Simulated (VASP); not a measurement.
# Zr (P6_3/mmc) in VASP: single point with PBEsol+D3(BJ)

Aim: the single point of Zr with PBEsol+D3(BJ).

All numbers are computed with VASP 6.6.1; they aren't measurements. Logs are shortened: lines on timing, memory, paths and dates and some standing lists are left out, and cuts for length are marked.

## (1) The cell of the first run

The structure is hexagonal, space group P6_3/mmc (No. 194). Conventional cell: a = 3.129 Å, b = 3.129 Å, c = 5.066 Å, α = 90.00°, β = 90.00°, γ = 120.00°. Within 4.1 Å of Zr (site symmetry -6m2) lie 12 Zr at 3.11 to 3.13 Å.

## (2) Single point, PBEsol+D3(BJ)

File INCAR:

```
SYSTEM = Zr
PREC     = Accurate       ! precision mode
ENCUT    = 500            ! plane-wave cutoff, eV
EDIFF    = 1E-6           ! SCF threshold, eV
ISMEAR   = 0              ! smearing method
SIGMA    = 0.1            ! smearing width, eV
LREAL    = .FALSE.        ! projectors in reciprocal space
LASPH    = .TRUE.         ! aspherical terms in the spheres
NELM     = 120            ! most SCF steps
ALGO     = Normal         ! electronic algorithm
ISIF     = 2              ! what is computed and relaxed
LWAVE    = .FALSE.        ! write WAVECAR
LCHARG   = .FALSE.        ! write CHGCAR
GGA      = PS             ! functional
IVDW     = 12             ! dispersion correction
NBANDS   = 19             ! bands
GGA_COMPAT= .FALSE.
```

File KPOINTS:

```
regular mesh
0
G
  15 15 8
  0 0 0
```

File POSCAR:

```
Zr
1.0
    3.1287935832      0.0000000000      0.0000000000
   -1.5643967916      2.7096147262      0.0000000000
    0.0000000000      0.0000000000      5.0657287569
Zr
2
Direct
    0.3333333333      0.6666666667      0.2500000000
    0.6666666667      0.3333333333      0.7500000000
```

Potentials or basis: VASP PAW PBE potentials, release 64 (Zr_sv).

Command:

```bash
$ cat potpaw_PBE.64/Zr_sv/POTCAR > POTCAR
$ mpirun -np 1 vasp_std > vasp.out
```

OUTCAR:

```text
SYSTEM = Zr
   PREC = Accurate
   ENCUT = 500
   EDIFF = 1E-6
   ISMEAR = 0
   LREAL = .FALSE.
   LASPH = .TRUE.
   NELM = 120
   ISIF = 2
   GGA = PS
   IVDW = 12
 IVDW          = 12

 ion  position               nearest neighbor table
   1  0.333  0.667  0.250-   2 3.11   2 3.11   2 3.11   2 3.11   2 3.11   2 3.11
   2  0.667  0.333  0.750-   1 3.11   1 3.11   1 3.11   1 3.11   1 3.11   1 3.11

  LATTYP: Found a hexagonal cell.
 ALAT       =     3.1287935832
 C/A-ratio  =     1.6190677404

  Lattice vectors:

 A1 = (   3.1287935832,   0.0000000000,   0.0000000000)
 A2 = (  -1.5643967916,   2.7096147262,   0.0000000000)
 A3 = (   0.0000000000,   0.0000000000,   5.0657287569)

Analysis of symmetry for initial positions (statically):
=====================================================================
 Subroutine PRICEL returns:
 Original cell was already a primitive cell.

 Routine SETGRP: Setting up the symmetry group for a
 hexagonal supercell.

 Subroutine GETGRP returns: Found 24 space group operations
 (whereof 12 operations were pure point group operations)
 out of a pool of 24 trial point group operations.

The static configuration has the point symmetry D_3d.
 The point group associated with its full space group is D_6h.

Analysis of symmetry for dynamics (positions and initial velocities):
=====================================================================
 Subroutine PRICEL returns:
 Original cell was already a primitive cell.

 Routine SETGRP: Setting up the symmetry group for a
 hexagonal supercell.

 Subroutine GETGRP returns: Found 24 space group operations
 (whereof 12 operations were pure point group operations)
 out of a pool of 24 trial point group operations.

The dynamic configuration has the point symmetry D_3d.
 The point group associated with its full space group is D_6h.

 Subroutine INISYM returns: Found 24 space group operations
 (whereof 12 operations are pure point group operations),
 and found     1 'primitive' translations

----------------------------------------------------------------------------------------

                                     Primitive cell

  volume of cell :      42.9464

  direct lattice vectors                    reciprocal lattice vectors
     3.128793583  0.000000000  0.000000000     0.319612008  0.184528079  0.000000000
    -1.564396792  2.709614726  0.000000000     0.000000000  0.369056158  0.000000000
     0.000000000  0.000000000  5.065728757     0.000000000  0.000000000  0.197404963

  length of vectors
     3.128793583  3.128793583  5.065728757     0.369056158  0.369056158  0.197404963

  position of ions in fractional coordinates (direct lattice)
     0.333333333  0.666666667  0.250000000
     0.666666667  0.333333333  0.750000000

  ion indices of the primitive-cell ions
   primitive index   ion index
                 1           1
                 2           2

----------------------------------------------------------------------------------------

 KPOINTS: regular mesh

Automatic generation of k-mesh.
 Grid dimensions read from file:
 generate k-points for:   15   15    8

 Generating k-lattice:

  Cartesian coordinates                     Fractional coordinates (reciprocal lattice)
     0.021307467  0.012301872  0.000000000     0.066666667  0.000000000  0.000000000
     0.000000000  0.024603744  0.000000000     0.000000000  0.066666667  0.000000000
     0.000000000  0.000000000  0.024675620     0.000000000  0.000000000  0.125000000

  Length of vectors
     0.024603744  0.024603744  0.024675620

  Shift w.r.t. Gamma in fractional coordinates (k-lattice)
     0.000000000  0.000000000  0.000000000

 Subroutine IBZKPT returns following result:
 ===========================================

 Found    135 irreducible k-points:

 Following reciprocal coordinates:
            Coordinates               Weight
  0.000000  0.000000  0.000000      1.000000
  0.066667  0.000000  0.000000      6.000000
  0.133333 -0.000000  0.000000      6.000000
  0.200000 -0.000000  0.000000      6.000000
  0.266667 -0.000000  0.000000      6.000000
  0.333333 -0.000000  0.000000      6.000000
[... 16 lines left out ...]
  0.333333  0.200000  0.000000     12.000000
  0.400000  0.200000  0.000000      6.000000
 [... further k-points ...]
   k-points           NKPTS =    135   k-points in BZ     NKDIM =    135   number of bands    NBANDS=     19
   number of dos      NEDOS =    301   number of ions     NIONS =      2
   total plane-waves  NPLWV =  23040
   dimension x,y,z NGX =    24 NGY =   24 NGZ =   40
   dimension x,y,z NGXF=    48 NGYF=   48 NGZF=   80
   ions per type =               2
   NGX,Y,Z   is equivalent  to a cutoff of  12.75, 12.75, 13.13 a.u.
   NGXF,Y,Z  is equivalent  to a cutoff of  25.50, 25.50, 26.25 a.u.
 SYSTEM =  Zr
   PREC   = accura    normal or accurate (medium, high low for compatibility)
   ISTART =      0    job   : 0-new  1-cont  2-samecut
   ICHARG =      2    charge: 1-file 2-atom 10-const
   ISPIN  =      1    spin polarized calculation?
   LNONCOLLINEAR =      F non collinear calculations
   LSORBIT =      F    spin-orbit coupling
   LASPH  =      T    aspherical Exc in radial PAW
   ENCUT  =  500.0 eV  36.75 Ry    6.06 a.u.   5.70  5.70  9.24*2*pi/ulx,y,z
   NELM   =    120;   NELMIN=  2; NELMDL= -5     # of ELM steps
   EDIFF  = 0.1E-05   stopping-criterion for ELM
   LREAL  =      F    real-space projection
   EDIFFG = 0.1E-04   stopping-criterion for IOM
   NSW    =      0    number of steps for IOM
   IBRION =     -1    ionic relax: 0-MD 1-quasi-New 2-CG
   NFREE  =      0    steps in history (QN), initial steepest desc. (CG)
   ISIF   =      2    stress and relaxation
   ISYM   =      2    0-nonsym 1-usesym 2-fastsym
   POTIM  = 0.5000    time-step for ionic-motion
   TEBEG  =    0.0;   TEEND  =   0.0 temperature during run
   PSTRESS=    0.0 pullay stress
   NELECT =      24.0000    total number of electrons
   NUPDOWN=      -1.0000    fix difference up-down
   EMIN   =  10.00;   EMAX   =-10.00  energy-range for DOS
   EFERMI =   0.00;   METHOD = LEGACY
   ISMEAR =     0;   SIGMA  =   0.10  broadening in eV -4-tet -1-fermi 0-gaus
   EFERMI_NEDOS =   21; number of points for ismear=-14 and -15
   IALGO  =     38    algorithm
   IMIX   =      4    mixing-type and parameters
     AMIX     =   0.40;   BMIX     =  1.00
     AMIX_MAG =   1.60;   BMIX_MAG =  1.00
  volume/ion in A,a.u.               =      21.47       144.91
  Fermi-wavevector in a.u.,A,eV,Ry     =   1.348455  2.548210 24.739893  1.818331
  Thomas-Fermi vector in A             =   2.476122
   LORBIT       =      0    0 simple, 1 ext, 2 COOP (PROOUT), +10 PAW based schemes
   GGA     = PS    functional components
   LHFCALC =     F    Hartree Fock is set to
   AEXX    =    0.0000 exact exchange contribution
   IVDW    =    12    specifies the selected vdW correction
   LEPSILON=     F    determine dielectric tensor
   LRPA    =     F    only Hartree local field effects (RPA)
 non-spin polarized calculation
 Gauss-broadening in eV      SIGMA  =   0.10
  energy-cutoff  :      500.00
  volume of cell :       42.95
 maximum number of plane-waves:      1104
 NGX is ok and might be reduce to    24

 number of electron      23.9999999 magnetization

 Free energy of the ion-electron system (eV)
  ---------------------------------------------------
  ext. energy  EPLUGINS =         0.00000000
  ---------------------------------------------------
  free energy    TOTEN  =       -18.13782756 eV

  energy without entropy =      -18.12750484  energy(sigma->0) =      -18.13266620

 E-fermi :   9.8049     XC(G=0): -11.5773

 val. band max:        9.8021598020   @ k =   0.0667   0.0667   0.3750
 cond. band min:       9.8178191097   @ k =   0.1333   0.1333   0.3750
 fundamental gap:      0.0156593077
 Fermi energy:         9.8049069704

 k-point     1 :       0.0000    0.0000    0.0000
  band No.  band energies     occupation
      1     -38.7940      2.00000
      2     -38.5892      2.00000
      3     -17.4842      2.00000
      4     -16.3583      2.00000
      5     -16.3583      2.00000
      6     -16.2123      2.00000
[... 11 lines left out ...]
     18      12.1999      0.00000
     19      14.6532      0.00000

 k-point     2 :       0.0667    0.0000    0.0000
  band No.  band energies     occupation
      1     -38.7866      2.00000
      2     -38.5858      2.00000
      3     -17.4665      2.00000
      4     -16.4005      2.00000
      5     -16.3716      2.00000
      6     -16.2350      2.00000
[... 11 lines left out ...]
     18      12.0728      0.00000
     19      14.7474      0.00000

 k-point     3 :       0.1333   -0.0000    0.0000
  band No.  band energies     occupation
      1     -38.7656      2.00000
      2     -38.5762      2.00000
      3     -17.4151      2.00000
      4     -16.5196      2.00000
      5     -16.4085      2.00000
      6     -16.3559      2.00000
[... 11 lines left out ...]
     18      11.9071      0.00000
     19      14.9610      0.00000

 k-point     4 :       0.2000   -0.0000    0.0000
  band No.  band energies     occupation
      1     -38.7337      2.00000
      2     -38.5628      2.00000
      3     -17.3343      2.00000
      4     -16.6942      2.00000
      5     -16.5273      2.00000
      6     -16.4606      2.00000
[... 11 lines left out ...]
     18      12.4882      0.00000
     19      15.1859      0.00000

 k-point     5 :       0.2667   -0.0000    0.0000
  band No.  band energies     occupation
      1     -38.6954      2.00000
      2     -38.5488      2.00000
      3     -17.2317      2.00000
      4     -16.8929      2.00000
      5     -16.7157      2.00000
      6     -16.5180      2.00000
[... 11 lines left out ...]
     18      13.2453      0.00000
     19      15.3637      0.00000

 k-point     6 :       0.3333   -0.0000    0.0000
  band No.  band energies     occupation
      1     -38.6562      2.00000
      2     -38.5377      2.00000
      3     -17.1181      2.00000
      4     -17.0806      2.00000
      5     -16.8888      2.00000
      6     -16.5711      2.00000
[... 11 lines left out ...]
     18      14.1062      0.00000
     19      15.4811      0.00000

 k-point     7 :       0.4000   -0.0000    0.0000
  band No.  band energies     occupation
      1     -38.6223      2.00000
      2     -38.5321      2.00000
      3     -17.2254      2.00000
      4     -17.0200      2.00000
      5     -17.0097      2.00000
      6     -16.6116      2.00000
[... 11 lines left out ...]
     18      14.9572      0.00000
     19      15.5470      0.00000

 k-point     8 :       0.4667   -0.0000    0.0000
  band No.  band energies     occupation
      1     -38.6013      2.00000
      2     -38.5314      2.00000
      3     -17.3038      2.00000
      4     -17.0905      2.00000
      5     -16.9349      2.00000
      6     -16.6334      2.00000
[... 256 lines left out ...]
 k-point    20 :       0.4000    0.1333    0.0000
  band No.  band energies     occupation
      1     -38.5905      2.00000
      2     -38.5318      2.00000
      3     -17.2577      2.00000
      4     -17.0503      2.00000
      5     -16.8958      2.00000
      6     -16.7218      2.00000
[... 11 lines left out ...]
     18      15.2387      0.00000
     19      16.7152      0.00000

 k-point    21 :       0.2000    0.2000    0.0000
  band No.  band energies     occupation
      1     -38.6464      2.00000
      2     -38.5354      2.00000
      3     -17.0889      2.00000
      4     -16.9832      2.00000
      5     -16.9540      2.00000
      6     -16.5991      2.00000
[... 11 lines left out ...]
     18      14.9610      0.00000
     19      15.1030      0.00000

 k-point    22 :       0.2667    0.2000    0.0000
  band No.  band energies     occupation
      1     -38.6135      2.00000
      2     -38.5310      2.00000
      3     -17.1033      2.00000
      4     -17.0006      2.00000
      5     -16.9815      2.00000
      6     -16.6927      2.00000
[... 11 lines left out ...]
     18      15.0524      0.00000
     19      15.9633      0.00000

 k-point    23 :       0.3333    0.2000    0.0000
  band No.  band energies     occupation
      1     -38.5872      2.00000
      2     -38.5319      2.00000
      3     -17.1846      2.00000
      4     -17.0104      2.00000
      5     -16.8841      2.00000
      6     -16.7795      2.00000
[... 11 lines left out ...]
     18      15.0166      0.00000
     19      16.7485      0.00000

 k-point    24 :       0.4000    0.2000    0.0000
  band No.  band energies     occupation
      1     -38.5758      2.00000
      2     -38.5343      2.00000
      3     -17.2130      2.00000
      4     -17.0064      2.00000
      5     -16.8368      2.00000
      6     -16.8183      2.00000
[... 11 lines left out ...]
     18      15.0035      0.00000
     19      16.9533      0.00000

 [... further k-points ...]

------------------------ aborting loop because EDIFF is reached ----------------------------------------

 Edisp (eV)   -1.24963

 E8    (eV) :    -0.9201

  FORCE on cell =-STRESS in cart. coord.  units (eV):
  Direction    XX          YY          ZZ          XY          YZ          ZX
  --------------------------------------------------------------------------------------
  -------------------------------------------------------------------------------------
  Total       0.01454     0.01454     0.01576     0.00000    -0.00000     0.00000
  in kB       0.54230     0.54230     0.58798     0.00000    -0.00000     0.00000
  external pressure =        0.56 kB  Pullay stress =        0.00 kB

 VOLUME and BASIS-vectors are now :
 -----------------------------------------------------------------------------
  energy-cutoff  :      500.00
  volume of cell :       42.95
      direct lattice vectors                 reciprocal lattice vectors
     3.128793583  0.000000000  0.000000000     0.319612008  0.184528079  0.000000000
    -1.564396792  2.709614726  0.000000000     0.000000000  0.369056158  0.000000000
     0.000000000  0.000000000  5.065728757     0.000000000  0.000000000  0.197404963

 POSITION                                       TOTAL-FORCE (eV/Angst)
 -----------------------------------------------------------------------------------
     -0.00000      1.80641      1.26643         0.000000     -0.000000      0.000000
      1.56440      0.90320      3.79930        -0.000000      0.000000      0.000000
 -----------------------------------------------------------------------------------
    total drift:                               -0.000000      0.000000     -0.000000

  FREE ENERGIE OF THE ION-ELECTRON SYSTEM (eV)
  ---------------------------------------------------
  free  energy   TOTEN  =       -19.3874583210 eV

  energy  without entropy=      -19.3771356040  energy(sigma->0) =      -19.38229696
```

It took 61 s on 1 thread of Intel Xeon (Emerald Rapids), shared host; peak memory 0.22 GiB.

What came out:

| Quantity | Value |
| --- | --- |
| Free energy | -19.3875 eV |
| Pressure | 0.1 GPa |
| Band gap on the k mesh | zero (bands 12 and 13 overlap by 1.38 eV) |
| Dispersion energy per atom | -0.625 eV |

Caveat: the PAW data sets were made with another functional, which shifts forces and pressure a little.
